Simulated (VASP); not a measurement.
FeGe:

```
Fe Ge
1.0
     4.74603    0.00000    0.00000
     0.00000    4.74603    0.00000
     0.00000    0.00000    4.74603
Fe Ge
4 4
Direct
  0.13522 0.13522 0.13522
  0.36478 0.86478 0.63522
  0.63522 0.36478 0.86478
  0.86478 0.63522 0.36478
  0.84186 0.84186 0.84186
  0.65814 0.15814 0.34186
  0.34186 0.65814 0.15814
  0.15814 0.34186 0.65814
```

- Program: VASP 6.6.1
- Task: relaxation of the atoms
- Functional: PBE
- Potentials or basis: VASP PAW PBE potentials, release 64 (Fe, Ge_d)
- Cutoff: 520 eV
- k mesh: 10 × 10 × 10
- Occupations: gaussian, width 0.03 eV
- Spin: no spin polarisation

At the start: pressure -11.0 GPa; volume 13.36 Å³/atom.

Q: Where does the relaxation end?

A: Over 5 steps the energy falls by 9.3 meV/atom at a fixed cell; space group P2_13 (No. 198, to 0.1 Å) before and after.

Step by step:
```
step  energy change (eV)  largest force (eV/Å)  pressure (GPa)
   1              0.0000                0.4137          -11.01
   2             -0.0423                0.2408          -10.57
   3             -0.0694                0.1182           -9.69
   4             -0.0732                0.0499           -9.55
   5             -0.0740                0.0042           -9.41
```

Final structure:
```
Fe Ge
1.0
     4.74603    0.00000    0.00000
     0.00000    4.74603    0.00000
     0.00000    0.00000    4.74603
Fe Ge
4 4
Direct
  0.12872 0.12872 0.12872
  0.37128 0.87128 0.62872
  0.62872 0.37128 0.87128
  0.87128 0.62872 0.37128
  0.83623 0.83623 0.83623
  0.66377 0.16377 0.33623
  0.33623 0.66377 0.16377
  0.16377 0.33623 0.66377
```

Cost: the PBE relaxation behind this (8 atoms in its input) needed 3.3 min on 4 MPI ranks of Intel Xeon Platinum 8559C (Emerald Rapids). Launch command: `mpirun -np 4 vasp_std > vasp.out`. The host was shared with other jobs.
